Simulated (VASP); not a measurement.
# MnO (Fm-3m) in VASP: relaxation of cell and atoms with r2SCAN

Aim: the relaxation of cell and atoms of MnO with r2SCAN.

Everything below comes from runs of VASP 6.6.1. Logs are shortened: lines on timing, memory, paths and dates and some standing lists are left out, and cuts for length are marked.

## (1) The cell of the first run

The structure is cubic, space group Fm-3m (No. 225). Conventional cell: a = 4.446 Å, b = 4.446 Å, c = 4.446 Å, α = 90.00°, β = 90.00°, γ = 90.00°. Mn (site symmetry m-3m) has 6 O at 2.22 Å within 2.9 Å. Within 2.9 Å of O (site symmetry m-3m) lie 6 Mn at 2.22 Å.

## (2) Relaxation of cell and atoms, r2SCAN, collinear spin, ferromagnetic start

POSCAR

```
MnO
1.0
    0.0000000000      2.2230000000      2.2230000000
    2.2230000000      0.0000000000      2.2230000000
    2.2230000000      2.2230000000      0.0000000000
Mn O
1 1
Direct
    0.0000000000      0.0000000000      0.0000000000
    0.5000000000      0.5000000000      0.5000000000
```

INCAR.step1

```
SYSTEM = MnO
ALGO     = Normal         ! electronic algorithm
EDIFF    = 1E-5           ! SCF threshold, eV
EDIFFG   = -0.005         ! ionic threshold
ENCUT    = 660            ! plane-wave cutoff, eV
GGA      = PE             ! functional
GGA_COMPAT= .False.      
IBRION   = 2              ! ionic algorithm
ISIF     = 3              ! what is computed and relaxed
ISMEAR   = 0              ! smearing method
ISPIN    = 2              ! spin polarisation
LASPH    = .True.         ! aspherical terms in the spheres
LCHARG   = .False.        ! write CHGCAR
LMAXMIX  = 4              ! l up to which the mixer works
LREAL    = .False.        ! projectors in reciprocal space
LWAVE    = .True.         ! write WAVECAR
MAGMOM   = 4.69 0.28      ! initial moments
NELM     = 200            ! most SCF steps
NELMIN   = 4            
NSW      = 100            ! ionic steps
PREC     = Accurate       ! precision mode
SIGMA    = 0.1            ! smearing width, eV
```

INCAR.step2

```
SYSTEM = MnO
ALGO     = Normal         ! electronic algorithm
EDIFF    = 1E-7           ! SCF threshold, eV
EDIFFG   = -0.005         ! ionic threshold
ENCUT    = 660            ! plane-wave cutoff, eV
GGA_COMPAT= .False.      
IBRION   = 2              ! ionic algorithm
ISIF     = 3              ! what is computed and relaxed
ISMEAR   = 0              ! smearing method
ISPIN    = 2              ! spin polarisation
ISTART   = 1            
LASPH    = .True.         ! aspherical terms in the spheres
LCHARG   = .False.        ! write CHGCAR
LMAXMIX  = 4              ! l up to which the mixer works
LMIXTAU  = .True.       
LORBIT   = 11             ! projections on sites
LREAL    = .False.        ! projectors in reciprocal space
LWAVE    = .False.        ! write WAVECAR
MAGMOM   = 4.69 0.28      ! initial moments
METAGGA  = R2SCAN         ! meta-GGA
NELM     = 200            ! most SCF steps
NELMIN   = 4            
NSW      = 100            ! ionic steps
PREC     = Accurate       ! precision mode
SIGMA    = 0.1            ! smearing width, eV
```

KPOINTS

```
k-points
0
Gamma
  16 16 16
  0 0 0
```

Potentials or basis: VASP PAW PBE potentials, release 64 (Mn_pv, O).

On the command line:

```console
$ cat potpaw_PBE.64/Mn_pv/POTCAR potpaw_PBE.64/O/POTCAR > POTCAR
$ cp INCAR.step1 INCAR
$ mpirun -np 1 vasp_std > vasp.out
$ cp INCAR.step2 INCAR
$ mpirun -np 1 vasp_std > vasp.out
```

OUTCAR:

```text
SYSTEM = MnO
   EDIFF = 1E-7
   EDIFFG = -0.005
   ENCUT = 660
   IBRION = 2
   ISIF = 3
   ISMEAR = 0
   ISPIN = 2
   ISTART = 1
   LASPH = .True.
   LORBIT = 11
   LREAL = .False.
   METAGGA = R2SCAN
   NELM = 200
   NELMIN = 4
   NSW = 100
   PREC = Accurate

 ion  position               nearest neighbor table
   1  0.000  0.000  0.000-   2 2.22   2 2.22   2 2.22   2 2.22   2 2.22   2 2.22
   2  0.500  0.500  0.500-   1 2.22   1 2.22   1 2.22   1 2.22   1 2.22   1 2.22

  LATTYP: Found a face centered cubic cell.
 ALAT       =     4.4460000000

  Lattice vectors:

 A1 = (   0.0000000000,   2.2230000000,   2.2230000000)
 A2 = (   2.2230000000,   0.0000000000,   2.2230000000)
 A3 = (   2.2230000000,   2.2230000000,   0.0000000000)

Analysis of symmetry for initial positions (statically):
=====================================================================
 Subroutine PRICEL returns:
 Original cell was already a primitive cell.

 Routine SETGRP: Setting up the symmetry group for a
 face centered cubic supercell.

 Subroutine GETGRP returns: Found 48 space group operations
 (whereof 48 operations were pure point group operations)
 out of a pool of 48 trial point group operations.

The static configuration has the point symmetry O_h .

Analysis of symmetry for dynamics (positions and initial velocities):
=====================================================================
 Subroutine PRICEL returns:
 Original cell was already a primitive cell.

 Routine SETGRP: Setting up the symmetry group for a
 face centered cubic supercell.

 Subroutine GETGRP returns: Found 48 space group operations
 (whereof 48 operations were pure point group operations)
 out of a pool of 48 trial point group operations.

The dynamic configuration has the point symmetry O_h .

Analysis of structural, dynamic, and magnetic symmetry:
=====================================================================
 Subroutine PRICEL returns:
 Original cell was already a primitive cell.

 Routine SETGRP: Setting up the symmetry group for a
 face centered cubic supercell.

 Subroutine GETGRP returns: Found 48 space group operations
 (whereof 48 operations were pure point group operations)
 out of a pool of 48 trial point group operations.

The overall configuration has the point symmetry O_h .

 Subroutine INISYM returns: Found 48 space group operations
 (whereof 48 operations are pure point group operations),
 and found     1 'primitive' translations

----------------------------------------------------------------------------------------

                                     Primitive cell

  volume of cell :      21.9709

[... 121 lines left out ...]
 Gauss-broadening in eV      SIGMA  =   0.10
  energy-cutoff  :      660.00
  volume of cell :       21.97
 maximum number of plane-waves:       877
   NGX = 13   NGY = 13   NGZ = 13

--------------------------------------- Ionic step        1  -------------------------------------------

 number of electron      18.9999997 magnetization       4.9995551

 Free energy of the ion-electron system (eV)
  ---------------------------------------------------
  ext. energy  EPLUGINS =         0.00000000
  ---------------------------------------------------
  free energy    TOTEN  =       -24.49213445 eV

  energy without entropy =      -24.49198102  energy(sigma->0) =      -24.49205774

------------------------ aborting loop because EDIFF is reached ----------------------------------------

  FORCE on cell =-STRESS in cart. coord.  units (eV):
  Direction    XX          YY          ZZ          XY          YZ          ZX
  --------------------------------------------------------------------------------------
  -------------------------------------------------------------------------------------
  Total        0.0379621      0.0379621      0.0379621      0.0000000     -0.0000000      0.0000000
  in kB        2.7682973      2.7682973      2.7682973      0.0000000     -0.0000000      0.0000000
  external PRESSURE =       2.7682973 kB  Pullay stress =       0.0000000 kB
[... 59 lines left out ...]
--------------------------------------- Ionic step        3  -------------------------------------------

 number of electron      18.9999997 magnetization       4.9996566

 Free energy of the ion-electron system (eV)
  ---------------------------------------------------
  ext. energy  EPLUGINS =         0.00000000
  ---------------------------------------------------
  free energy    TOTEN  =       -24.49211814 eV

  energy without entropy =      -24.49197359  energy(sigma->0) =      -24.49204586

 E-fermi :   7.3967     XC(G=0): -12.5217

 val. band max:        7.2866580878   @ k =   0.5000   0.0000   0.0000
 cond. band min:       7.4692821092   @ k =   0.5000   0.5000   0.0000
 fundamental gap:      0.1826240215
 Fermi energy:         7.3966799845

 spin component 1

 k-point     1 :       0.0000    0.0000    0.0000
  band No.  band energies     occupation
      1     -45.2699      1.00000
      2     -45.2699      1.00000
      3     -45.2699      1.00000
      4     -13.9280      1.00000
      5       3.4798      1.00000
      6       3.4798      1.00000
      7       3.4798      1.00000
      8       3.7483      1.00000
      9       3.7483      1.00000
     10       3.7483      1.00000
     11       4.2375      1.00000
     12       4.2375      1.00000
     13       7.1978      0.99754
     14      22.0080      0.00000
[... 403 lines left out ...]
      4     -13.8438      1.00000
      5       2.4930      1.00000
      6       2.7394      1.00000
      7       2.9970      1.00000
      8       3.7961      1.00000
      9       3.9900      1.00000
     10       4.1527      1.00000
     11       4.5349      1.00000
     12       5.0802      1.00000
     13       7.9253      0.00000
     14      20.8815      0.00000
     15      23.3134      0.00000

 [... further k-points ...]

 spin component 2

 k-point     1 :       0.0000    0.0000    0.0000
  band No.  band energies     occupation
      1     -38.8898      1.00000
      2     -38.8898      1.00000
      3     -38.8898      1.00000
      4     -13.4022      1.00000
      5       4.0476      1.00000
      6       4.0476      1.00000
      7       4.0476      1.00000
      8       8.9676      0.00000
      9       9.2071      0.00000
     10       9.2071      0.00000
     11       9.2071      0.00000
     12       9.8969      0.00000
     13       9.8969      0.00000
     14      22.9104      0.00000
[... 444 lines left out ...]
  FREE ENERGIE OF THE ION-ELECTRON SYSTEM (eV)
  ---------------------------------------------------
  free  energy   TOTEN  =       -24.4921181408 eV

  energy  without entropy=      -24.4919735881  energy(sigma->0) =      -24.49204586

 reached required accuracy - stopping structural energy minimisation

 total charge

# of ion       s       p       d       tot
------------------------------------------
    1        0.207   6.171   4.962  11.340
    2        1.555   3.473   0.000   5.028
--------------------------------------------------
tot          1.762   9.644   4.962  16.367

 magnetization (x)

# of ion       s       p       d       tot
------------------------------------------
    1        0.028   0.022   4.494   4.544
    2        0.032   0.201   0.000   0.233
--------------------------------------------------
tot          0.060   0.223   4.494   4.777
```

OUTCAR.step1:

```text
SYSTEM = MnO
   EDIFF = 1E-5
   EDIFFG = -0.005
   ENCUT = 660
   GGA = PE
   IBRION = 2
   ISIF = 3
   ISMEAR = 0
   ISPIN = 2
   LASPH = .True.
   LREAL = .False.
   NELM = 200
   NELMIN = 4
   NSW = 100
[... 842 lines left out ...]
      2     -38.1372      1.00000
      3     -38.1372      1.00000
      4     -12.2802      1.00000
      5       4.1981      1.00000
      6       4.1981      1.00000
      7       4.1981      1.00000
      8       8.3085      0.00000
      9       8.3085      0.00000
     10       8.3085      0.00000
     11       8.3861      0.00000
     12       8.9385      0.00000
     13       8.9385      0.00000
     14      22.2134      0.00000
[... 444 lines left out ...]
  FREE ENERGIE OF THE ION-ELECTRON SYSTEM (eV)
  ---------------------------------------------------
  free  energy   TOTEN  =       -16.4084715783 eV

  energy  without entropy=      -16.4033972754  energy(sigma->0) =      -16.40593443

 reached required accuracy - stopping structural energy minimisation
```

OSZICAR.step1:

```text
N       E                     dE             d eps       ncg     rms          rms(c)
DAV:   1     0.178853017695E+03    0.17885E+03   -0.12827E+04  8700   0.177E+03
DAV:   2    -0.995203009541E+01   -0.18881E+03   -0.17877E+03  9463   0.423E+02
DAV:   3    -0.186889289782E+02   -0.87369E+01   -0.86752E+01  9771   0.991E+01
[... 36 lines left out ...]
       N       E                     dE             d eps       ncg     rms          rms(c)
DAV:   1    -0.164084993541E+02   -0.31093E-04   -0.49666E-04  8721   0.332E-01    0.538E-02
DAV:   2    -0.164084703188E+02    0.29035E-04   -0.69172E-05  8749   0.123E-01    0.429E-02
DAV:   3    -0.164084717775E+02   -0.14587E-05   -0.72982E-06  4364   0.300E-02    0.130E-02
DAV:   4    -0.164084715783E+02    0.19919E-06   -0.46062E-07  4371   0.627E-03
   6 F= -.16408472E+02 E0= -.16405934E+02  d E =-.696420E-04  mag=     4.7589
```

Run time: 20 min. Hardware: 1 thread of Oxide Virtual Turin-like, shared host; peak memory 0.24 GiB.

Results:

| Property | Result |
| --- | --- |
| Free energy | -24.4921 eV |
| Relaxed volume | 11.00 Å³/atom |
| Relaxed cell | a = 3.146 Å, b = 3.146 Å, c = 3.146 Å, α = 60.00°, β = 60.00°, γ = 60.00° |
| Space group after relaxing (to 0.1 Å) | Fm-3m (No. 225) |
| Ionic steps | 3 |
| Pressure after relaxing | 0.0 GPa |
| Band gap on the k mesh | zero (filled and empty bands overlap) |
| Net moment | 5.00 μB per cell |
| Site moments | Mn +4.54; O +0.23 μB |
| Valence electrons inside the program's atomic spheres | Mn 11.34; O 5.03 |

Final structure:
```xyz
2
Lattice="0.0000 2.2242 2.2242 2.2242 0.0000 2.2242 2.2242 2.2242 0.0000" Properties=species:S:1:pos:R:3 pbc="T T T"
Mn    0.0000    0.0000    0.0000
O     2.2242    2.2242    2.2242
```

Caveat: the PAW data sets were made with another functional, which shifts forces and pressure a little; a cell with one magnetic atom can't hold antiferromagnetic order, which such compounds often take; semilocal functionals often make such compounds metallic where correlation or magnetic order opens a gap, which also shifts bond lengths. With open d or f shells a metallic result of r2SCAN can be an artefact of self-interaction; +U or a hybrid may open a gap.

The gap in the log of VASP goes by the Fermi energy; the results here count the filled bands.